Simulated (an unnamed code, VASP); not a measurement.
# CaF2: VASP beside the unnamed code

```
Ca F
1.0
     3.74957    0.00000    0.00000
     0.00000    3.74957    0.00000
     0.00000    0.00000    3.02289
Ca F
1 2
Cartesian
  0.0000 0.0000 1.5114
  0.0000 1.8748 0.0000
  1.8748 0.0000 0.0000
```

Alike in both runs: task single point; functional BLYP; k mesh 4 × 4 × 6; occupations gaussian, width 0.1 eV; no spin polarisation.

```csv
,VASP,unnamed code
version,VASP 6.6.1,unnamed code
potentials or method,"VASP PAW PBE potentials, release 64 (Ca_sv, F), cutoff 600 eV","scalar-relativistic, plane waves, PAW"
valence electrons in the cell,24,24
```

VASP gave:

```
gap on the k mesh at the Fermi level (eV)                     : 5.21
least direct gap on the mesh (eV)                             : 5.80
pressure (GPa)                                                : 1.6
traceless stress, the component that is largest in VASP (GPa) : 0.20
```

Question: Which values does the unnamed code return?

Answer: gap on the k mesh at the Fermi level (eV): 5.22; least direct gap on the mesh (eV): 5.82; pressure (GPa): 1.5; traceless stress, the component that is largest in VASP (GPa): 0.05.

VASP's potentials were made for PBE, not for BLYP.

How long it took:

|  | VASP | unnamed code |
| --- | --- | --- |
| wall time | not given | 2.5 s |
| run on | 1 core | 1 thread |
| processor | Intel Xeon 6975P-C | not recorded |
| launch command | `mpirun -np 1 vasp_std > vasp.out` | `dft run input.yaml --threads 1 --pin off --max-ram 1331MiB --backend cpu --events-out ev --progress --plain --runs-dir out` |

Each time is that of a single run on a shared host, so it is rough. A run may also have computed things that aren't shown. The unnamed code was a development build. These times show the scale of the cost.
